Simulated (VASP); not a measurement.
Write the native input for VASP 6.6.1 that does the following.

```yaml
Task: single point
Functional: r2SCAN
Dispersion: rVV10
Potentials_or_basis: VASP PAW PBE potentials, release 64 (Cd, S)
Cutoff: 550 eV
k_mesh: 8 × 8 × 8
Occupations: gaussian, width 0.02 eV
Spin: no spin polarisation
Dipole_correction: no
Further_INCAR_settings: ALGO = Normal; EDIFF = 1e-06; NBANDS = 16
```

CdS:

```xyz
2
Lattice="0.0000 2.9260 2.9260 2.9260 0.0000 2.9260 2.9260 2.9260 0.0000" Properties=species:S:1:pos:R:3 pbc="T T T"
Cd    0.0000    0.0000    0.0000
S     1.4630    1.4630    1.4630
```

The input as run:

POSCAR

```
CdS
1.0
    0.0000000000      2.9259888470      2.9259888470
    2.9259888470      0.0000000000      2.9259888470
    2.9259888470      2.9259888470      0.0000000000
Cd S
1 1
Direct
    0.0000000000      0.0000000000      0.0000000000
    0.2500000000      0.2500000000      0.2500000000
```

INCAR.step1

```
SYSTEM = CdS
  PREC = Accurate
  ENCUT = 550
  ISMEAR = 0
  SIGMA = 0.02
  LREAL = .FALSE.
  LASPH = .TRUE.
  NELM = 120
  NBANDS = 16
  GGA = PE
  ALGO = Normal
  EDIFF = 1E-5
  LWAVE = .TRUE.
  LCHARG = .FALSE.
  GGA_COMPAT = .FALSE.
```

INCAR.step2

```
SYSTEM = CdS
  PREC = Accurate
  ENCUT = 550
  EDIFF = 1E-6
  ISMEAR = 0
  SIGMA = 0.02
  LREAL = .FALSE.
  LASPH = .TRUE.
  NELM = 120
  ALGO = Normal
  ISIF = 2
  LWAVE = .FALSE.
  LCHARG = .TRUE.
  METAGGA = R2SCAN
  LMIXTAU = .TRUE.
  LUSE_VDW = .TRUE.
  IVDW_NL = 2
  BPARAM = 11.95
  CPARAM = 0.0093
  LELF = .TRUE.
  LVHAR = .TRUE.
  NBANDS = 16
  ISTART = 1
  GGA_COMPAT = .FALSE.
```

KPOINTS

```
regular mesh
0
G
  8 8 8
  0 0 0
```

Potentials or basis: VASP PAW PBE potentials, release 64 (Cd, S).

Run with:

```sh
$ cat potpaw_PBE.64/Cd/POTCAR potpaw_PBE.64/S/POTCAR > POTCAR
$ cp INCAR.step1 INCAR
$ mpirun -np 1 vasp_std > vasp.out
$ cp INCAR.step2 INCAR
$ mpirun -np 1 vasp_std > vasp.out
```

Results of the run:

```yaml
Pressure: 0.3 GPa
Band_gap_on_the_k_mesh: 1.51 eV
```

Caveat: the PAW data sets were made with another functional, which shifts forces and pressure a little.

Run time: 100 s on 1 thread of Intel Xeon 8481C (shared host), peak memory 0.33 GiB.
